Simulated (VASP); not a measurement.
Wanted: the native input for a VASP 6.6.1 run.

```
Task                   : single point
Functional             : PBE
Dispersion             : D3(BJ)
Potentials or basis    : VASP PAW PBE potentials, release 64 (In_d, P)
Cutoff                 : 400 eV
k mesh                 : 4 × 4 × 1
Occupations            : fermi-dirac, width 0.3 eV
Spin                   : no spin polarisation
Dipole correction      : yes
Further INCAR settings : ALGO = Normal; EDIFF = 1e-06; NBANDS = 16; NELMDL = -8
```

The structure of InP lies in POSCAR:

```
InP
1.0
    4.1443528445      0.0000000000      0.0000000000
    2.0721764223      3.5891148456      0.0000000000
    0.0000000000      0.0000000000     14.8459624819
In P
1 1
Direct
    0.0000000000      0.0000000000      0.4715086683
    0.3333333333      0.3333333333      0.5284913317
```

The input as run:

INCAR

```
SYSTEM = InP
  PREC = Accurate
  ENCUT = 400
  EDIFF = 1E-6
  ISMEAR = -1
  SIGMA = 0.3
  LREAL = .False.
  LASPH = .True.
  NELM = 120
  ALGO = Normal
  ISIF = 2
  LWAVE = .False.
  LCHARG = .True.
  LDIPOL = .True.
  IDIPOL = 3
  DIPOL = 0.5 0.5 0.500
  GGA = PE
  IVDW = 12
  LELF = .True.
  LVHAR = .True.
  LVACPOTAV = .True.
  NBANDS = 16
  GGA_COMPAT = .False.
  NELMDL = -8
```

KPOINTS

```
Automatic mesh
0
Gamma
  4 4 1
  0 0 0
```

Potentials or basis: VASP PAW PBE potentials, release 64 (In_d, P).

Launch:

```sh
$ cat potpaw_PBE.64/In_d/POTCAR potpaw_PBE.64/P/POTCAR > POTCAR
$ mpirun -np 1 vasp_std > vasp.out
```

It gave:

| Property | Result |
| --- | --- |
| Largest force | 0.637 eV/Å |
| Band gap on the k mesh | 1.30 eV (least direct gap 1.38 eV) |
| Dispersion energy per atom | -0.133 eV |

Caveat: the k points lie up to 0.44 Å⁻¹ apart; so wide a smearing shifts energies and pressures; spin-orbit coupling is left out, which moves the levels of the heavy elements.

It took 48 s on 1 thread of Intel Xeon 8481C (shared host), peak memory 0.25 GiB.
